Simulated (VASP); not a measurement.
# TlPdN (P4/mmm) in VASP: relaxation of cell and atoms with PBE

Aim: the relaxation of cell and atoms of TlPdN with PBE.

All numbers are computed with VASP 6.6.1; they aren't measurements. Logs are shortened: lines on timing, memory, paths and dates and some standing lists are left out, and cuts for length are marked.

**1. The cell of the first run**

It takes space group P4/mmm (No. 123, tetragonal). The conventional cell has a = 3.637 Å, b = 3.637 Å, c = 4.458 Å, α = 90.00°, β = 90.00°, γ = 90.00°. Tl (site symmetry 4/mmm) has 2 N at 2.23 Å and 4 Pd at 2.57 Å within 2.9 Å. Within 3.7 Å of Pd (site symmetry 4/mmm) lie 4 Tl at 2.57 Å and 8 N at 3.40 Å and 4 Pd at 3.64 Å. Within 2.9 Å of N (site symmetry 4/mmm) lie 2 Tl at 2.23 Å.

The cell was generated, and may not be a known phase.

**2. Relaxation of cell and atoms, PBE**

INCAR reads:

```
SYSTEM = TlPdN
PREC     = Accurate       ! precision mode
ENCUT    = 600            ! plane-wave cutoff, eV
EDIFF    = 1E-7           ! SCF threshold, eV
ISMEAR   = 0              ! smearing method
SIGMA    = 0.15           ! smearing width, eV
LREAL    = .FALSE.        ! projectors in reciprocal space
LASPH    = .TRUE.         ! aspherical terms in the spheres
NELM     = 120            ! most SCF steps
ALGO     = Normal         ! electronic algorithm
ISIF     = 3              ! what is computed and relaxed
LWAVE    = .FALSE.        ! write WAVECAR
LCHARG   = .FALSE.        ! write CHGCAR
GGA      = PE             ! functional
IBRION   = 2              ! ionic algorithm
NSW      = 36             ! ionic steps
EDIFFG   = -0.08          ! ionic threshold
GGA_COMPAT= .FALSE.      
NELMIN   = 4
```

KPOINTS reads:

```
Automatic mesh
0
G
  4 4 3
  0 0 0
```

POSCAR reads:

```
TlPdN
1.0
    3.6365357400      0.0000000000      0.0000000000
    0.0000000000      3.6365357400      0.0000000000
    0.0000000000      0.0000000000      4.4580019800
Tl Pd N
1 1 1
Direct
    0.0000000000      0.0000000000      0.0000000000
    0.5000000000      0.5000000000      0.0000000000
    0.0000000000      0.0000000000      0.5000000000
```

Potentials or basis: VASP PAW PBE potentials, release 64 (Tl_d, Pd, N).

On the command line:

```
cat potpaw_PBE.64/Tl_d/POTCAR potpaw_PBE.64/Pd/POTCAR potpaw_PBE.64/N/POTCAR > POTCAR
mpirun -np 1 vasp_std > vasp.out
```

OUTCAR:

```text
SYSTEM = TlPdN
   PREC = Accurate
   ENCUT = 600
   EDIFF = 1E-7
   ISMEAR = 0
   LREAL = .FALSE.
   LASPH = .TRUE.
   NELM = 120
   ISIF = 3
   GGA = PE
   IBRION = 2
   NSW = 36
   EDIFFG = -0.08
   NELMIN = 4

 ion  position               nearest neighbor table
   1  0.000  0.000  0.000-   3 2.23   3 2.23   2 2.57   2 2.57   2 2.57   2 2.57
   2  0.500  0.500  0.000-   1 2.57   1 2.57   1 2.57   1 2.57
   3  0.000  0.000  0.500-   1 2.23   1 2.23

  LATTYP: Found a simple tetragonal cell.
 ALAT       =     3.6365357400
 C/A-ratio  =     1.2258925248

  Lattice vectors:

 A1 = (   3.6365357400,   0.0000000000,   0.0000000000)
 A2 = (   0.0000000000,   3.6365357400,   0.0000000000)
 A3 = (   0.0000000000,   0.0000000000,   4.4580019800)

Analysis of symmetry for initial positions (statically):
=====================================================================
 Subroutine PRICEL returns:
 Original cell was already a primitive cell.

 Routine SETGRP: Setting up the symmetry group for a
 simple tetragonal supercell.

 Subroutine GETGRP returns: Found 16 space group operations
 (whereof 16 operations were pure point group operations)
 out of a pool of 16 trial point group operations.

The static configuration has the point symmetry D_4h.

Analysis of symmetry for dynamics (positions and initial velocities):
=====================================================================
 Subroutine PRICEL returns:
 Original cell was already a primitive cell.

 Routine SETGRP: Setting up the symmetry group for a
 simple tetragonal supercell.

 Subroutine GETGRP returns: Found 16 space group operations
 (whereof 16 operations were pure point group operations)
 out of a pool of 16 trial point group operations.

The dynamic configuration has the point symmetry D_4h.

 Subroutine INISYM returns: Found 16 space group operations
 (whereof 16 operations are pure point group operations),
 and found     1 'primitive' translations

----------------------------------------------------------------------------------------

                                     Primitive cell

  volume of cell :      58.9544

  direct lattice vectors                    reciprocal lattice vectors
     3.636535740  0.000000000  0.000000000     0.274986985  0.000000000  0.000000000
     0.000000000  3.636535740  0.000000000     0.000000000  0.274986985  0.000000000
     0.000000000  0.000000000  4.458001980     0.000000000  0.000000000  0.224315737

  length of vectors
     3.636535740  3.636535740  4.458001980     0.274986985  0.274986985  0.224315737

  position of ions in fractional coordinates (direct lattice)
     0.000000000  0.000000000  0.000000000
     0.500000000  0.500000000  0.000000000
     0.000000000  0.000000000  0.500000000

  ion indices of the primitive-cell ions
   primitive index   ion index
                 1           1
                 2           2
                 3           3

----------------------------------------------------------------------------------------

 KPOINTS: Automatic mesh

Automatic generation of k-mesh.
 Grid dimensions read from file:
 generate k-points for:    4    4    3

 Generating k-lattice:

  Cartesian coordinates                     Fractional coordinates (reciprocal lattice)
     0.068746746  0.000000000  0.000000000     0.250000000  0.000000000  0.000000000
     0.000000000  0.068746746  0.000000000     0.000000000  0.250000000  0.000000000
     0.000000000  0.000000000  0.074771912     0.000000000  0.000000000  0.333333333

  Length of vectors
     0.068746746  0.068746746  0.074771912

  Shift w.r.t. Gamma in fractional coordinates (k-lattice)
     0.000000000  0.000000000  0.000000000

 Subroutine IBZKPT returns following result:
 ===========================================

 Found     12 irreducible k-points:

 Following reciprocal coordinates:
            Coordinates               Weight
  0.000000  0.000000  0.000000      1.000000
  0.250000  0.000000  0.000000      4.000000
  0.500000  0.000000  0.000000      2.000000
  0.250000  0.250000  0.000000      4.000000
  0.500000  0.250000  0.000000      4.000000
  0.500000  0.500000  0.000000      1.000000
  0.000000  0.000000  0.333333      2.000000
  0.250000  0.000000  0.333333      8.000000
  0.500000  0.000000  0.333333      4.000000
  0.250000  0.250000  0.333333      8.000000
  0.500000  0.250000  0.333333      8.000000
  0.500000  0.500000  0.333333      2.000000
   k-points           NKPTS =     12   k-points in BZ     NKDIM =     12   number of bands    NBANDS=     18
   number of dos      NEDOS =    301   number of ions     NIONS =      3
   total plane-waves  NPLWV =  32400
   dimension x,y,z NGX =    30 NGY =   30 NGZ =   36
   dimension x,y,z NGXF=    60 NGYF=   60 NGZF=   72
   ions per type =               1   1   1
   NGX,Y,Z   is equivalent  to a cutoff of  13.71, 13.71, 13.42 a.u.
   NGXF,Y,Z  is equivalent  to a cutoff of  27.43, 27.43, 26.85 a.u.
 SYSTEM =  TlPdN
   PREC   = accura    normal or accurate (medium, high low for compatibility)
   ISTART =      0    job   : 0-new  1-cont  2-samecut
   ICHARG =      2    charge: 1-file 2-atom 10-const
   ISPIN  =      1    spin polarized calculation?
   LNONCOLLINEAR =      F non collinear calculations
   LSORBIT =      F    spin-orbit coupling
   LASPH  =      T    aspherical Exc in radial PAW
   ENCUT  =  600.0 eV  44.10 Ry    6.64 a.u.   7.26  7.26  8.90*2*pi/ulx,y,z
   NELM   =    120;   NELMIN=  4; NELMDL= -5     # of ELM steps
   EDIFF  = 0.1E-06   stopping-criterion for ELM
   LREAL  =      F    real-space projection
   EDIFFG = -.8E-01   stopping-criterion for IOM
   NSW    =     36    number of steps for IOM
   IBRION =      2    ionic relax: 0-MD 1-quasi-New 2-CG
   NFREE  =      1    steps in history (QN), initial steepest desc. (CG)
   ISIF   =      3    stress and relaxation
   ISYM   =      2    0-nonsym 1-usesym 2-fastsym
   POTIM  = 0.5000    time-step for ionic-motion
   TEBEG  =    0.0;   TEEND  =   0.0 temperature during run
   PSTRESS=    0.0 pullay stress
   NELECT =      28.0000    total number of electrons
   NUPDOWN=      -1.0000    fix difference up-down
   EMIN   =  10.00;   EMAX   =-10.00  energy-range for DOS
   EFERMI =   0.00;   METHOD = LEGACY
   ISMEAR =     0;   SIGMA  =   0.15  broadening in eV -4-tet -1-fermi 0-gaus
   EFERMI_NEDOS =   21; number of points for ismear=-14 and -15
   IALGO  =     38    algorithm
   IMIX   =      4    mixing-type and parameters
     AMIX     =   0.40;   BMIX     =  1.00
     AMIX_MAG =   1.60;   BMIX_MAG =  1.00
  volume/ion in A,a.u.               =      19.65       132.61
  Fermi-wavevector in a.u.,A,eV,Ry     =   1.277288  2.413724 22.197426  1.631465
  Thomas-Fermi vector in A             =   2.409896
   LORBIT       =      0    0 simple, 1 ext, 2 COOP (PROOUT), +10 PAW based schemes
   GGA     = PE    functional components
   LHFCALC =     F    Hartree Fock is set to
   AEXX    =    0.0000 exact exchange contribution
   IVDW    =     0    specifies the selected vdW correction
   LEPSILON=     F    determine dielectric tensor
   LRPA    =     F    only Hartree local field effects (RPA)
 conjugate gradient relaxation of ions
 non-spin polarized calculation
 Gauss-broadening in eV      SIGMA  =   0.15
  energy-cutoff  :      600.00
  volume of cell :       58.95
 maximum number of plane-waves:      2009
 NGX is ok and might be reduce to    30

--------------------------------------- Ionic step        1  -------------------------------------------

 number of electron      27.9999997 magnetization

 Free energy of the ion-electron system (eV)
  ---------------------------------------------------
  ext. energy  EPLUGINS =         0.00000000
  ---------------------------------------------------
  free energy    TOTEN  =       -10.41896713 eV

  energy without entropy =      -10.37582875  energy(sigma->0) =      -10.39739794

 E-fermi :   4.7133     XC(G=0): -10.2896

 val. band max:        4.6996665468   @ k =   0.5000   0.2500   0.0000
 cond. band min:       4.7581373573   @ k =   0.2500   0.2500   0.0000
 fundamental gap:      0.0584708105
 Fermi energy:         4.7132900119

 k-point     1 :       0.0000    0.0000    0.0000
  band No.  band energies     occupation
      1      -9.3463      2.00000
      2      -7.0734      2.00000
      3      -7.0430      2.00000
      4      -6.3609      2.00000
      5      -6.3609      2.00000
      6      -6.3267      2.00000
[... 10 lines left out ...]
     17      10.5626      0.00000
     18      10.5626      0.00000

 k-point     2 :       0.2500    0.0000    0.0000
  band No.  band energies     occupation
      1      -9.2900      2.00000
      2      -6.9085      2.00000
      3      -6.8467      2.00000
      4      -6.4104      2.00000
      5      -6.3402      2.00000
      6      -5.8883      2.00000
[... 10 lines left out ...]
     17      11.0891      0.00000
     18      12.3879      0.00000
[... 369 lines left out ...]
 VOLUME and BASIS-vectors are now :
 -----------------------------------------------------------------------------
  energy-cutoff  :      600.00
  volume of cell :       63.98
      direct lattice vectors                 reciprocal lattice vectors
     3.941979440  0.000000000  0.000000000     0.253679659  0.000000000  0.000000000
     0.000000000  3.941979440 -0.000000000     0.000000000  0.253679659 -0.000000000
     0.000000000  0.000000000  4.117323624     0.000000000  0.000000000  0.242876220

 POSITION                                       TOTAL-FORCE (eV/Angst)
 -----------------------------------------------------------------------------------
      0.00000      0.00000      0.00000         0.000000     -0.000000      0.000000
      1.97099      1.97099     -0.00000         0.000000      0.000000      0.000000
      0.00000      0.00000      2.05866         0.000000     -0.000000      0.000000
 -----------------------------------------------------------------------------------
    total drift:                                0.000000      0.000000      0.000000

  FREE ENERGIE OF THE ION-ELECTRON SYSTEM (eV)
  ---------------------------------------------------
  free  energy   TOTEN  =       -11.0276588465 eV

  energy  without entropy=      -10.9862299724  energy(sigma->0) =      -11.00694441

--------------------------------------- Ionic step        6  -------------------------------------------

 number of electron      27.9999998 magnetization

 Free energy of the ion-electron system (eV)
  ---------------------------------------------------
  ext. energy  EPLUGINS =         0.00000000
  ---------------------------------------------------
  free energy    TOTEN  =       -11.03013046 eV

  energy without entropy =      -10.98776882  energy(sigma->0) =      -11.00894964

 E-fermi :   3.6983     XC(G=0):  -9.8285

 val. band max:        3.6822161052   @ k =   0.2500   0.0000   0.3333
 cond. band min:       3.7903574128   @ k =   0.2500   0.2500   0.0000
 fundamental gap:      0.1081413077
 Fermi energy:         3.6982838916

 k-point     1 :       0.0000    0.0000    0.0000
  band No.  band energies     occupation
      1     -11.0844      2.00000
      2      -7.3811      2.00000
      3      -7.3599      2.00000
      4      -7.0834      2.00000
      5      -7.0834      2.00000
      6      -6.3156      2.00000
[... 10 lines left out ...]
     17       9.3227      0.00000
     18       9.3227      0.00000

 k-point     2 :       0.2500    0.0000    0.0000
  band No.  band energies     occupation
      1     -11.0599      2.00000
      2      -7.3284      2.00000
      3      -7.2721      2.00000
      4      -7.1066      2.00000
      5      -7.0763      2.00000
      6      -6.0495      2.00000
[... 10 lines left out ...]
     17      10.5246      0.00000
     18      11.2534      0.00000
[... 221 lines left out ...]
 VOLUME and BASIS-vectors are now :
 -----------------------------------------------------------------------------
  energy-cutoff  :      600.00
  volume of cell :       64.60
      direct lattice vectors                 reciprocal lattice vectors
     3.947972654  0.000000000  0.000000000     0.253294561  0.000000000  0.000000000
     0.000000000  3.947972654 -0.000000000     0.000000000  0.253294561 -0.000000000
     0.000000000  0.000000000  4.144437056     0.000000000  0.000000000  0.241287293

 POSITION                                       TOTAL-FORCE (eV/Angst)
 -----------------------------------------------------------------------------------
      0.00000      0.00000      0.00000         0.000000     -0.000000      0.000000
      1.97399      1.97399     -0.00000         0.000000      0.000000      0.000000
      0.00000      0.00000      2.07222         0.000000     -0.000000      0.000000
 -----------------------------------------------------------------------------------
    total drift:                                0.000000      0.000000      0.000000

  FREE ENERGIE OF THE ION-ELECTRON SYSTEM (eV)
  ---------------------------------------------------
  free  energy   TOTEN  =       -11.0301304565 eV

  energy  without entropy=      -10.9877688236  energy(sigma->0) =      -11.00894964

 reached required accuracy - stopping structural energy minimisation
```

It took 2.1 min on 1 thread of Intel Xeon 8481C, shared host; peak memory 0.2 GiB.

Results:

| Item | Value |
| --- | --- |
| Free energy | -11.0301 eV |
| Relaxed volume | 21.53 Å³/atom |
| Relaxed cell | a = 3.948 Å, b = 3.948 Å, c = 4.144 Å, α = 90.00°, β = 90.00°, γ = 90.00° |
| Space group after relaxing (to 0.1 Å) | P4/mmm (No. 123) |
| Energy gained by relaxing | 203.7 meV/atom |
| Ionic steps | 6 |
| Pressure after relaxing | -0.2 GPa |
| Band gap on the k mesh | zero (bands 14 and 15 overlap by 0.89 eV) |

The path:
```
step  energy change (eV)  largest force (eV/Å)  pressure (GPa)  volume (Å³)
   1              0.0000                0.0000            7.69        58.95
   2             -0.5927                0.0000           -1.77        66.75
   3             -0.6033                0.0000           -1.48        65.60
   4             -0.6035                0.0000           -1.53        65.73
   5             -0.6087                0.0000            0.55        63.98
   6             -0.6112                0.0000           -0.24        64.60
```

Final structure:
```
CELL_PARAMETERS angstrom
3.94797 0.00000 0.00000
0.00000 3.94797 0.00000
0.00000 0.00000 4.14444
ATOMIC_POSITIONS crystal
Tl 0.00000 0.00000 0.00000
Pd 0.50000 0.50000 0.00000
N 0.00000 0.00000 0.50000
```

Caveat: the k points lie up to 0.51 Å⁻¹ apart in the final cell, too coarse for converged energies and pressures of a metal; spin-orbit coupling is left out, which moves the levels of the heavy elements.

The gap in the log of VASP goes by the Fermi energy; the results here count the filled bands.